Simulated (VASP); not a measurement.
HC6, 14 atoms in the cell. The cell holds a wire or tube with vacuum around it, 14 atoms: a = 4.933 Å, b = 8.522 Å, c = 22.942 Å, α = 90.00°, β = 90.00°, γ = 90.00°. 

```yaml
Program: VASP 6.6.1
Task: single point
Functional: PBE
Potentials_or_basis: VASP PAW PBE potentials, release 64 (C, H)
Cutoff: 520 eV
k_mesh: 6 × 3 × 1
Occupations: gaussian, width 0.1 eV
Spin: no spin polarisation
Dipole_correction: yes
Further_INCAR_settings: ALGO = Normal; EDIFF = 1e-06; NBANDS = 38; NELMDL = -8
```

Potentials or basis: VASP PAW PBE potentials, release 64 (C, H).

The run is started by

```sh
$ cat potpaw_PBE.64/C/POTCAR potpaw_PBE.64/H/POTCAR > POTCAR
$ mpirun -np 1 vasp_std > vasp.out
```

Hardware: 1 thread of Oxide Virtual Turin-like Processor, on a shared host.

**Question.** How long does it take, and how much memory?

**Answer.** It took 16 min on 1 thread of Oxide Virtual Turin-like Processor (shared host), peak memory 0.95 GiB. Counts: scf iterations 34, k points 8.
